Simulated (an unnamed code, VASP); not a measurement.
**Two plane-wave programs on PbS**

INCAR

```
SYSTEM = PbS
PREC = Accurate
ENCUT = 520
EDIFF = 1E-6
ISMEAR = 1
SIGMA = 0.1
LREAL = .False.
LASPH = .True.
NELM = 60
ALGO = Normal
ISIF = 2
LWAVE = .False.
LCHARG = .False.
GGA = B5
ALDAX = 1.0
AGGAX = 1.0
AGGAC = 1.0
ALDAC = 0.0
NBANDS = 28
```

The input KPOINTS:

```
regular mesh
0
Gamma
  6 6 4
  0 0 0
```

File POSCAR:

```
PbS
1.0
    2.0799500000     -5.9913000000      0.0000000000
    2.0799500000      5.9913000000      0.0000000000
    0.0000000000      0.0000000000      4.2793200000
Pb S
2 2
Direct
    0.8694400000      0.1305600000      0.7500000000
    0.1305600000      0.8694400000      0.2500000000
    0.6452000000      0.3548000000      0.7500000000
    0.3548000000      0.6452000000      0.2500000000
```

Input for the unnamed code:

```yaml
crystal:
  lattice:
    - [2.07995, -5.9913, 0.0]
    - [2.07995, 5.9913, 0.0]
    - [0.0, 0.0, 4.27932]
  atoms:
    - { symbol: Pb, position: [0.86944, 0.13056, 0.75] }
    - { symbol: Pb, position: [0.13056, 0.86944, 0.25] }
    - { symbol: S, position: [0.6452, 0.3548, 0.75] }
    - { symbol: S, position: [0.3548, 0.6452, 0.25] }
kpoints:
  mp_grid:
    grid: [6, 6, 4]
hamiltonian:
  xc: blyp
scf:
  occupations:
    method: cold
output:
  stress: true
```

Alike in both runs: task single point; functional BLYP; k mesh 6 × 6 × 4; no spin polarisation.

|  | VASP | unnamed code |
| --- | --- | --- |
| version | VASP 6.6.1 | unnamed code |
| potentials or method | VASP PAW PBE potentials, release 64 (Pb_d, S), cutoff 520 eV | plane waves, PAW |
| occupations | methfessel-paxton of order 1, width 0.1 eV | cold |
| valence electrons in the cell | 40 | 40 |

|  | VASP | unnamed code | unnamed code less VASP |
| --- | --- | --- | --- |
| pressure (GPa) | 4.7 | 4.6 | -0.05 |
| traceless stress, the component that is largest in VASP (GPa) | 0.32 | 0.33 | +0.012 |

VASP's potentials were made for PBE, not for BLYP.

Spin-orbit coupling is off throughout.
